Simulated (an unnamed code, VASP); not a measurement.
**One calculation of InH2F3, two programs**

```
CELL_PARAMETERS angstrom
4.39037 0.00000 0.00000
-2.19518 3.80217 0.00000
0.00000 0.00000 5.35479
ATOMIC_POSITIONS crystal
In 0.00000 0.00000 0.50000
H 0.66667 0.33333 0.77005
H 0.33333 0.66667 0.22995
F 0.50000 0.00000 0.00000
F 0.50000 0.50000 0.00000
F 0.00000 0.50000 0.00000
```

Change from the starting cell: species swapped into the CsCu3S2 type (P-3m1, No. 164).

Alike in both runs: task relaxation of cell and atoms; functional PBE; k mesh 3 × 3 × 2; occupations gaussian, width 0.15 eV; no spin polarisation.

|  | VASP | unnamed code |
| --- | --- | --- |
| version | VASP 6.6.1 | unnamed code |
| potentials or method | VASP PAW PBE potentials, release 64 (In_d, H, F), cutoff 600 eV | scalar-relativistic, plane waves, PAW |
| valence electrons in the cell | 36 | 36 |

|  | VASP | unnamed code | unnamed code less VASP |
| --- | --- | --- | --- |
| gap on the k mesh at the Fermi level, each at its own relaxed structure (eV) | 3.18 | 3.30 | +0.121 |
| relaxed volume (Å³/atom) | 12.58 | 12.67 | +0.098 |
| relaxed length of the cell vector where the two differ most (Å) | 3.905 | 3.949 | +0.0443 |

The k mesh is coarse, so the values compare programs but aren't converged. Noted on VASP's run: the volume moved by over 15 %.

Cost of the runs:

- unnamed code: 27 s of wall time on 1 thread of an Arm Neoverse N1, started by `dft run input.yaml --threads 1 --pin off --max-ram 2560MiB --backend cpu --events-out ev --progress --plain --runs-dir out`.

Each run was timed once on a host shared with other jobs, which can slow it. The unnamed code's time covers its whole relaxation, of 12 steps. The unnamed code was a development build.
